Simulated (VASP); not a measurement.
Write the native input for VASP 6.6.1 that does the following.

```
Task                   : single point
Functional             : PBE
Potentials or basis    : VASP PAW PBE potentials, release 64 (Si, O, Hf_pv)
Cutoff                 : 520 eV
k mesh                 : 8 × 4 × 6
Occupations            : fermi-dirac, width 0.02 eV
Spin                   : no spin polarisation
Dipole correction      : no
Further INCAR settings : ALGO = Normal; EDIFF = 1e-06; NBANDS = 47
```

The structure of HfSi3O8 lies in POSCAR:

```
HfSi3O8
1.0
    3.5380869077      0.0000000000      0.0000000000
    0.0000000000      5.7656194115      0.0000000000
    0.0000000000      0.0000000000      6.5026993037
Si O Hf
3 8 1
Direct
    0.5000000000      0.2470207130      0.5776767221
    0.0000000000      0.0000000000     -0.0929497635
    0.5000000000      0.7529792870      0.5776767221
    0.5000000000      0.0000000000      0.4407675917
    0.0000000000      0.2101289788      0.0806359959
    0.0000000000      0.2340570012      0.6671979119
    0.5000000000      0.0000000000      0.8245082850
    0.5000000000      0.5000000000      0.4366537939
    0.0000000000      0.7898710212      0.0806359959
    0.0000000000      0.7659429988      0.6671979119
    0.5000000000      0.5000000000      0.7987054450
    0.0000000000      0.5000000000     -0.0587066118
```

These files were run (other wordings do the same):

INCAR

```
PREC = Accurate ; ENCUT = 520
EDIFF = 1E-6 ; ISMEAR = -1
SIGMA = 0.02 ; LREAL = False
LASPH = True ; NELM = 60
ALGO = Normal ; ISIF = 2
LWAVE = False ; LCHARG = True
GGA = PE ; LELF = True
LVHAR = True ; NBANDS = 47
```

KPOINTS

```
regular mesh
0
Gamma
  8 4 6
```

Potentials or basis: VASP PAW PBE potentials, release 64 (Si, O, Hf_pv).

Launch:

```sh
$ cat potpaw_PBE.64/Si/POTCAR potpaw_PBE.64/O/POTCAR potpaw_PBE.64/Hf_pv/POTCAR > POTCAR
$ mpirun -np 1 vasp_std > vasp.out
```

Results of the run:

```yaml
Pressure: -0.4 GPa
Largest_force: 0.177 eV/Å
Band_gap_on_the_k_mesh: 4.01 eV (least direct gap 4.01 eV)
```

Caveat: spin-orbit coupling is left out, which moves the levels of the heavy elements.

Run time: 3.5 min on 1 thread of AMD EPYC 9R45 96-Core Processor (Zen 5), with other jobs on the host, peak memory 0.4 GiB.
